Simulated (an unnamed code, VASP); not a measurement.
# RbCoW4: VASP beside the unnamed code

```
Rb Co W
1.0
     0.00000    3.84942    3.84942
     3.84942    0.00000    3.84942
     3.84942    3.84942    0.00000
Rb Co W
1 1 4
Direct
  0.00000 0.00000 0.00000
  0.25000 0.25000 0.25000
  0.62515 0.12456 0.62515
  0.62515 0.62515 0.12456
  0.62515 0.62515 0.62515
  0.12456 0.62515 0.62515
```

Alike in both runs: functional PBE; k mesh 4 × 4 × 4; occupations gaussian, width 0.1 eV; collinear spin.

The unnamed code relaxed the structure, and its values are those at the end. VASP's run is a single point on that final structure, the one shown.

```csv
,VASP,unnamed code
version,VASP 6.6.1,unnamed code
potentials or method,"VASP PAW PBE potentials, release 64 (Rb_sv, Co, W_sv)","scalar-relativistic, plane waves, PAW"
plane-wave cutoff (eV),520,420
valence electrons in the cell,74,82
```

The unnamed code gave:

* gap on the k mesh at the Fermi level (eV): none
* pressure (GPa): -0.1
* rms of the force components (eV/Å): 0.018
* net moment per atom (μB): 0.32
* size of the moment on the site where the two differ most (μB): 1.78

Problem. Which values does VASP return?

Solution. gap on the k mesh at the Fermi level (eV): none; pressure (GPa): 0.2; rms of the force components (eV/Å): 0.019; net moment per atom (μB): 0.32; size of the moment on the site where the two differ most (μB): 1.75.

Site moments also hang on the region over which each program counts them. A gap of «none» marks a metal or a gap that the smearing closes. VASP's potentials hold 74 valence electrons a cell and the unnamed code's 82, so a difference there can come from the potentials and not from the codes.

Neither program's run includes spin-orbit coupling.

Time and hardware:

- unnamed code: 79 s of wall time on 1 thread of an AMD EPYC 7R43 (Zen 3), started by `dft run input.yaml --threads 1 --pin off --max-ram 2560MiB --backend cpu --events-out ev --progress --plain --runs-dir out`.

Each time is that of a single run on a shared host, so it is rough. The unnamed code's time covers its whole relaxation, of 5 steps. The unnamed code was a development build. These times show the scale of the cost.
